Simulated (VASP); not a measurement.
# ZnO (P6_3mc) in VASP: notebook

ZnO is run at these levels: PBE; tasks: single point.

Everything below comes from runs of VASP 6.6.1. Logs are shortened: lines on timing, memory, paths and dates and some standing lists are left out, and cuts for length are marked.

**1. The cell of the first run**

Symmetry: P6_3mc, No. 186, hexagonal system. The conventional cell has a = 3.279 Å, b = 3.279 Å, c = 5.293 Å, α = 90.00°, β = 90.00°, γ = 120.00°. Within 2.6 Å of Zn (site symmetry 3m) lie 4 O at 2.00 to 2.01 Å. Within 2.6 Å of O (site symmetry 3m) lie 4 Zn at 2.00 to 2.01 Å.

**2. Single point, PBE**

Input file INCAR:

```
  PREC = Accurate
  ENCUT = 520
  EDIFF = 1E-6
  ISMEAR = 0
  SIGMA = 0.01
  LREAL = Auto
  LASPH = True
  NELM = 60
  ALGO = Normal
  ISIF = 2
  LWAVE = False
  LCHARG = False
  GGA = PE
  NBANDS = 246
```

Input file KPOINTS:

```
Automatic mesh
0
Gamma
  2 2 2
```

Input file POSCAR:

```
ZnO
1.0
   -3.2793907958      5.6800714764      5.2932332175
   -3.2793907959     -5.6800714763      5.2932332175
    6.5587815918     -0.0000000001      5.2932332175
Zn O
24 24
Direct
    0.3335348034      0.6668681368      0.5002014701
    0.6668681368      0.5002014701      0.3335348034
    0.0002014701      0.8335348034      0.6668681368
    0.1668681368      0.5002014701      0.8335348034
    0.5002014701      0.8335348034      0.1668681368
    0.1668681368      0.0002014701      0.3335348034
    0.5002014701      0.3335348034      0.6668681368
    0.8335348034      0.6668681368      0.0002014701
    0.8335348034      0.1668681368      0.5002014701
    0.3335348034      0.1668681368      0.0002014701
    0.6668681368      0.0002014701      0.8335348034
    0.0002014701      0.3335348034      0.1668681368
    0.3335348034      0.5002014701      0.1668681368
    0.6668681368      0.3335348034      0.0002014701
    0.0002014701      0.6668681368      0.3335348034
    0.1668681368      0.3335348034      0.5002014701
    0.5002014701      0.6668681368      0.8335348034
    0.1668681368      0.8335348034      0.0002014701
    0.5002014701      0.1668681368      0.3335348034
    0.8335348034      0.5002014701      0.6668681368
    0.8335348034      0.0002014701      0.1668681368
    0.3335348034      0.0002014701      0.6668681368
    0.6668681368      0.8335348034      0.5002014701
    0.0002014701      0.1668681368      0.8335348034
    0.4599018632      0.7932351966      0.6265685299
    0.7932351966      0.6265685299      0.4599018632
    0.1265685299      0.9599018632      0.7932351966
    0.2932351966      0.6265685299      0.9599018632
    0.6265685299      0.9599018632      0.2932351966
    0.2932351966      0.1265685299      0.4599018632
    0.6265685299      0.4599018632      0.7932351966
    0.9599018632      0.7932351966      0.1265685299
    0.9599018632      0.2932351966      0.6265685299
    0.4599018632      0.2932351966      0.1265685299
    0.7932351966      0.1265685299      0.9599018632
    0.1265685299      0.4599018632      0.2932351966
    0.4599018632      0.6265685299      0.2932351966
    0.7932351966      0.4599018632      0.1265685299
    0.1265685299      0.7932351966      0.4599018632
    0.2932351966      0.4599018632      0.6265685299
    0.6265685299      0.7932351966      0.9599018632
    0.2932351966      0.9599018632      0.1265685299
    0.6265685299      0.2932351966      0.4599018632
    0.9599018632      0.6265685299      0.7932351966
    0.9599018632      0.1265685299      0.2932351966
    0.4599018632      0.1265685299      0.7932351966
    0.7932351966      0.9599018632      0.6265685299
    0.1265685299      0.2932351966      0.9599018632
```

Potentials or basis: VASP PAW PBE potentials, release 64 (Zn, O).

Launch:

```sh
> cat potpaw_PBE.64/Zn/POTCAR potpaw_PBE.64/O/POTCAR > POTCAR
> mpirun -np 1 vasp_std > vasp.out
```

OUTCAR:

```text
PREC = Accurate
   ENCUT = 520
   EDIFF = 1E-6
   ISMEAR = 0
   LREAL = Auto
   LASPH = True
   NELM = 60
   ISIF = 2
   GGA = PE

 ion  position               nearest neighbor table
   1  0.334  0.667  0.500-  39 2.00  37 2.00  40 2.00  25 2.01
   2  0.667  0.500  0.334-  43 2.00  38 2.00  37 2.00  26 2.01
   3  0.000  0.834  0.667-  44 2.00  47 2.00  39 2.00  27 2.01
   4  0.167  0.500  0.834-  48 2.00  40 2.00  44 2.00  28 2.01
   5  0.500  0.834  0.167-  37 2.00  42 2.00  41 2.00  29 2.01
   6  0.167  0.000  0.334-  39 2.00  42 2.00  45 2.00  30 2.01
[... 40 lines left out ...]
  47  0.793  0.960  0.627-   3 2.00  11 2.00   9 2.00  23 2.01
  48  0.127  0.293  0.960-   4 2.00  10 2.00  12 2.00  24 2.01

  LATTYP: Found a trigonal (rhomboedric) cell.
 ALAT       =     8.4282817860
 COS(alpha) =     0.0916368598

  Lattice vectors:

 A1 = (  -3.2793907958,   5.6800714764,   5.2932332175)
 A2 = (  -3.2793907959,  -5.6800714763,   5.2932332175)
 A3 = (   6.5587815918,  -0.0000000001,   5.2932332175)

Analysis of symmetry for initial positions (statically):
=====================================================================
 Subroutine PRICEL returns following result:

  LATTYP: Found a hexagonal cell.
 ALAT       =     3.2793907965
 C/A-ratio  =     1.6140904046

  Lattice vectors:

 A1 = (   1.6396953983,   2.8400357387,   0.0000000000)
 A2 = (  -3.2793907956,   0.0000000006,   0.0000000000)
 A3 = (   0.0000000007,   0.0000000011,   5.2932332175)

  12 primitive cells build up your supercell.

 Routine SETGRP: Setting up the symmetry group for a
 trigonal (rhombohedral) supercell.

 Subroutine GETGRP returns: Found  6 space group operations
 (whereof  3 operations were pure point group operations)
 out of a pool of 12 trial point group operations.

The static configuration has the point symmetry C_3 .
 The point group associated with its full space group is C_3v.

Analysis of symmetry for dynamics (positions and initial velocities):
=====================================================================
 Subroutine PRICEL returns following result:

  LATTYP: Found a hexagonal cell.
 ALAT       =     3.2793907965
 C/A-ratio  =     1.6140904046

  Lattice vectors:

 A1 = (   1.6396953983,   2.8400357387,   0.0000000000)
 A2 = (  -3.2793907956,   0.0000000006,   0.0000000000)
 A3 = (   0.0000000007,   0.0000000011,   5.2932332175)

  12 primitive cells build up your supercell.

 Routine SETGRP: Setting up the symmetry group for a
 trigonal (rhombohedral) supercell.

 Subroutine GETGRP returns: Found  6 space group operations
 (whereof  3 operations were pure point group operations)
 out of a pool of 12 trial point group operations.

The dynamic configuration has the point symmetry C_3 .
 The point group associated with its full space group is C_3v.

 Subroutine INISYM returns: Found  6 space group operations
 (whereof  3 operations are pure point group operations),
 and found    12 'primitive' translations

----------------------------------------------------------------------------------------

                                     Primitive cell

  volume of cell :      49.2990

  direct lattice vectors                    reciprocal lattice vectors
     1.639695398  2.840035739  0.000000000     0.000000000  0.352108245 -0.000000000
    -3.279390796  0.000000001  0.000000000    -0.304934685  0.176054123  0.000000000
     0.000000001  0.000000001  5.293233218     0.000000000  0.000000000  0.188920450

  length of vectors
     3.279390797  3.279390796  5.293233218     0.352108245  0.352108245  0.188920450

  position of ions in fractional coordinates (direct lattice)
     0.333333333  0.666666667  0.500604410
     0.666666666  0.333333333  0.000604410
     0.333333333  0.666666667  0.879705590
     0.666666666  0.333333333  0.379705590

  ion indices of the primitive-cell ions
   primitive index   ion index
                 1           1
                 2          17
                 3          25
                 4          37

----------------------------------------------------------------------------------------

 KPOINTS: Automatic mesh

Automatic generation of k-mesh.
 Grid dimensions read from file:
 generate k-points for:    2    2    2

 Generating k-lattice:

  Cartesian coordinates                     Fractional coordinates (reciprocal lattice)
    -0.025411224  0.044013531  0.031486742     0.500000000  0.000000000  0.000000000
    -0.025411224 -0.044013531  0.031486742     0.000000000  0.500000000 -0.000000000
     0.050822448 -0.000000000  0.031486742     0.000000000  0.000000000  0.500000000

  Length of vectors
     0.059785751  0.059785751  0.059785751

  Shift w.r.t. Gamma in fractional coordinates (k-lattice)
     0.000000000  0.000000000  0.000000000

 Subroutine IBZKPT returns following result:
 ===========================================

 Found      4 irreducible k-points:

 Following reciprocal coordinates:
            Coordinates               Weight
  0.000000  0.000000  0.000000      1.000000
  0.500000 -0.000000 -0.000000      3.000000
  0.500000  0.500000  0.000000      3.000000
  0.500000  0.500000  0.500000      1.000000
   k-points           NKPTS =      4   k-points in BZ     NKDIM =      4   number of bands    NBANDS=    246
   number of dos      NEDOS =    301   number of ions     NIONS =     48
   total plane-waves  NPLWV = 262144
   dimension x,y,z NGX =    64 NGY =   64 NGZ =   64
   dimension x,y,z NGXF=   128 NGYF=  128 NGZF=  128
   ions per type =              24  24
   NGX,Y,Z   is equivalent  to a cutoff of  12.62, 12.62, 12.62 a.u.
   NGXF,Y,Z  is equivalent  to a cutoff of  25.25, 25.25, 25.25 a.u.
 SYSTEM =  unknown system
   PREC   = accura    normal or accurate (medium, high low for compatibility)
   ISTART =      0    job   : 0-new  1-cont  2-samecut
   ICHARG =      2    charge: 1-file 2-atom 10-const
   ISPIN  =      1    spin polarized calculation?
   LNONCOLLINEAR =      F non collinear calculations
   LSORBIT =      F    spin-orbit coupling
   LASPH  =      T    aspherical Exc in radial PAW
   ENCUT  =  520.0 eV  38.22 Ry    6.18 a.u.  15.67 15.67 15.67*2*pi/ulx,y,z
   NELM   =     60;   NELMIN=  2; NELMDL= -5     # of ELM steps
   EDIFF  = 0.1E-05   stopping-criterion for ELM
   LREAL  =      T    real-space projection
   EDIFFG = 0.1E-04   stopping-criterion for IOM
   NSW    =      0    number of steps for IOM
   IBRION =     -1    ionic relax: 0-MD 1-quasi-New 2-CG
   NFREE  =      0    steps in history (QN), initial steepest desc. (CG)
   ISIF   =      2    stress and relaxation
   ISYM   =      2    0-nonsym 1-usesym 2-fastsym
   POTIM  = 0.5000    time-step for ionic-motion
   TEBEG  =    0.0;   TEEND  =   0.0 temperature during run
   PSTRESS=    0.0 pullay stress
   NELECT =     432.0000    total number of electrons
   NUPDOWN=      -1.0000    fix difference up-down
   EMIN   =  10.00;   EMAX   =-10.00  energy-range for DOS
   EFERMI =   0.00;   METHOD = LEGACY
   ISMEAR =     0;   SIGMA  =   0.01  broadening in eV -4-tet -1-fermi 0-gaus
   EFERMI_NEDOS =   21; number of points for ismear=-14 and -15
   IALGO  =     38    algorithm
   IMIX   =      4    mixing-type and parameters
     AMIX     =   0.40;   BMIX     =  1.00
     AMIX_MAG =   1.60;   BMIX_MAG =  1.00
  volume/ion in A,a.u.               =      12.32        83.17
  Fermi-wavevector in a.u.,A,eV,Ry     =   1.474222  2.785876 29.569971  2.173332
  Thomas-Fermi vector in A             =   2.589020
   LORBIT       =      0    0 simple, 1 ext, 2 COOP (PROOUT), +10 PAW based schemes
   GGA     = PE    functional components
   LHFCALC =     F    Hartree Fock is set to
   AEXX    =    0.0000 exact exchange contribution
   IVDW    =     0    specifies the selected vdW correction
   LEPSILON=     F    determine dielectric tensor
   LRPA    =     F    only Hartree local field effects (RPA)
 non-spin polarized calculation
 Gauss-broadening in eV      SIGMA  =   0.01
  energy-cutoff  :      520.00
  volume of cell :      591.59
 maximum number of plane-waves:     15978
 NGX is ok and might be reduce to    64
   NGX = 31   NGY = 31   NGZ = 31

 number of electron     431.9999981 magnetization

 Free energy of the ion-electron system (eV)
  ---------------------------------------------------
  ext. energy  EPLUGINS =         0.00000000
  ---------------------------------------------------
  free energy    TOTEN  =      -214.30976364 eV

  energy without entropy =     -214.30976364  energy(sigma->0) =     -214.30976364

 E-fermi :   0.9448     XC(G=0): -10.7248

 val. band max:        0.8988144695   @ k =   0.0000   0.0000   0.0000
 cond. band min:       1.6251184757   @ k =   0.0000   0.0000   0.0000
 fundamental gap:      0.7263040062
 Fermi energy:         0.9447922824

 k-point     1 :       0.0000    0.0000    0.0000
  band No.  band energies     occupation
      1     -16.9202      2.00000
      2     -16.4483      2.00000
      3     -16.4483      2.00000
      4     -16.4483      2.00000
      5     -16.4483      2.00000
      6     -16.4483      2.00000
[... 220 lines left out ...]
    227       6.5211      0.00000
    228       6.8567      0.00000

 k-point     2 :       0.5000   -0.0000   -0.0000
  band No.  band energies     occupation
      1     -16.7766      2.00000
      2     -16.7766      2.00000
      3     -16.3890      2.00000
      4     -16.3890      2.00000
      5     -16.3890      2.00000
      6     -16.3890      2.00000
[... 220 lines left out ...]
    227       6.4771      0.00000
    228       6.4771      0.00000

 k-point     3 :       0.5000    0.5000    0.0000
  band No.  band energies     occupation
      1     -16.6678      2.00000
      2     -16.6678      2.00000
      3     -16.6373      2.00000
      4     -16.6373      2.00000
      5     -16.3633      2.00000
      6     -16.3633      2.00000
[... 220 lines left out ...]
    227       6.6275      0.00000
    228       6.6275      0.00000

 k-point     4 :       0.5000    0.5000    0.5000
  band No.  band energies     occupation
      1     -16.5949      2.00000
      2     -16.5949      2.00000
      3     -16.5303      2.00000
      4     -16.5303      2.00000
      5     -16.5303      2.00000
      6     -16.5303      2.00000
[... 220 lines left out ...]
    227       6.5357      0.00000
    228       6.5357      0.00000
 [bands above 228 left out]

------------------------ aborting loop because EDIFF is reached ----------------------------------------

  FORCE on cell =-STRESS in cart. coord.  units (eV):
  Direction    XX          YY          ZZ          XY          YZ          ZX
  --------------------------------------------------------------------------------------
  -------------------------------------------------------------------------------------
  Total        3.4045132      3.4045132      3.3036706     -0.0000000     -0.0000000      0.0000000
  in kB        9.2203276      9.2203276      8.9472191     -0.0000000     -0.0000000      0.0000000
  external PRESSURE =       9.1292914 kB  Pullay stress =       0.0000000 kB

 VOLUME and BASIS-vectors are now :
 -----------------------------------------------------------------------------
  energy-cutoff  :      520.00
  volume of cell :      591.59
      direct lattice vectors                 reciprocal lattice vectors
    -3.279390796  5.680071476  5.293233218    -0.050822448  0.088027061  0.062973483
    -3.279390796 -5.680071476  5.293233218    -0.050822448 -0.088027061  0.062973483
     6.558781592 -0.000000000  5.293233218     0.101644895 -0.000000000  0.062973483

 POSITION                                       TOTAL-FORCE (eV/Angst)
 -----------------------------------------------------------------------------------
      0.00000     -1.89336      7.94305         0.000000     -0.000000      0.000835
     -1.63970      0.94668      7.94305         0.000000      0.000000      0.000835
      1.63970     -4.73339      7.94305         0.000000      0.000000      0.000835
      3.27939     -1.89336      7.94305         0.000000     -0.000000      0.000835
     -3.27939     -1.89336      7.94305         0.000000      0.000000      0.000835
      1.63970      0.94668      2.64982         0.000000      0.000000      0.000835
[... 40 lines left out ...]
     -1.63970     -0.94668     12.59634        -0.000000     -0.000000     -0.000835
      4.91909     -0.94668      7.30310        -0.000000     -0.000000     -0.000835
 -----------------------------------------------------------------------------------
    total drift:                                0.000003     -0.000013     -0.010766

  FREE ENERGIE OF THE ION-ELECTRON SYSTEM (eV)
  ---------------------------------------------------
  free  energy   TOTEN  =      -214.3097636353 eV

  energy  without entropy=     -214.3097636353  energy(sigma->0) =     -214.30976364
```

Wall time 14 min (1 thread of Intel Xeon Platinum 8488C (Sapphire Rapids), shared host); peak memory 0.78 GiB.

What came out:

```yaml
Free_energy: -214.3098 eV
Pressure: 0.9 GPa
Band_gap_on_the_k_mesh: 0.73 eV
```

Caveat: semilocal functionals underestimate gaps, and a narrow one can read as zero.

(Part 1 of 2 ends here.)
